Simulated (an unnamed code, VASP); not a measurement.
## Two plane-wave programs on BSbH2

Contents of INCAR:

```
SYSTEM = BSbH2
PREC = Accurate
ENCUT = 420
EDIFF = 1E-6
ISMEAR = 0
SIGMA = 0.1
LREAL = .FALSE.
LASPH = .TRUE.
NELM = 120
ALGO = Normal
ISIF = 2
LWAVE = .FALSE.
LCHARG = .FALSE.
LDIPOL = .TRUE.
IDIPOL = 3
DIPOL = 0.5 0.5 0.496
GGA = PE
IVDW = 12
NBANDS = 13
GGA_COMPAT = .FALSE.
NELMDL = -8
```

KPOINTS

```
Automatic mesh
0
G
  6 6 1
  0 0 0
```

POSCAR

```
BSbH2
1.0
    3.6415900000      0.0000000000      0.0000000000
   -1.8207950000      3.1537094502      0.0000000000
    0.0000000000      0.0000000000     32.0000000000
B Sb H
1 1 2
Direct
    0.3333333333      0.6666666667      0.5116145833
    0.6666666667      0.3333333333      0.4883854167
    0.3333333333      0.6666666667      0.5475520833
    0.6666666667      0.3333333333      0.4352604167
```

Input for the unnamed code:

```yaml
crystal:
  lattice:
    - [3.64159, 0.0, 0.0]
    - [-1.820795, 3.1537094502, 0.0]
    - [0.0, 0.0, 32.0]
  atoms:
    - { symbol: B, position: [0.3333333333, 0.6666666667, 0.5116145833] }
    - { symbol: Sb, position: [0.6666666667, 0.3333333333, 0.4883854167] }
    - { symbol: H, position: [0.3333333333, 0.6666666667, 0.5475520833] }
    - { symbol: H, position: [0.6666666667, 0.3333333333, 0.4352604167] }
  periodic: [true, true, false]
basis:
  ecutwfc: 420
kpoints:
  mp_grid: { grid: [6, 6, 1] }
hamiltonian:
  xc: pbe
  dispersion: d3bj
scf:
  occupations: { method: gaussian, width: 0.1 }
output:
  forces: true
  stress: true
  eigenvalues: true
```

Alike in both runs: task single point; functional PBE; dispersion D3(BJ); k mesh 6 × 6 × 1; occupations gaussian, width 0.1 eV; no spin polarisation.

|  | VASP | unnamed code |
| --- | --- | --- |
| version | VASP 6.6.1 | unnamed code |
| potentials or method | VASP PAW PBE potentials, release 64 (B, Sb, H), cutoff 420 eV | scalar-relativistic, plane waves, PAW |
| valence electrons in the cell | 10 | 20 |

The unnamed code gave:

```
gap on the k mesh at the Fermi level (eV) : 2.61
least direct gap on the mesh (eV)         : 3.00
rms of the force components (eV/Å)        : 0.728
```

Problem. What did VASP give for the same quantities?

Solution. gap on the k mesh at the Fermi level (eV): 2.60; least direct gap on the mesh (eV): 2.99; rms of the force components (eV/Å): 0.739.

Atom by atom the forces differ by 0.046 eV/Å (rms over components). VASP's potentials hold 10 valence electrons a cell and the unnamed code's 20, so a difference there can come from the potentials and not from the codes.

Neither program's run includes spin-orbit coupling.
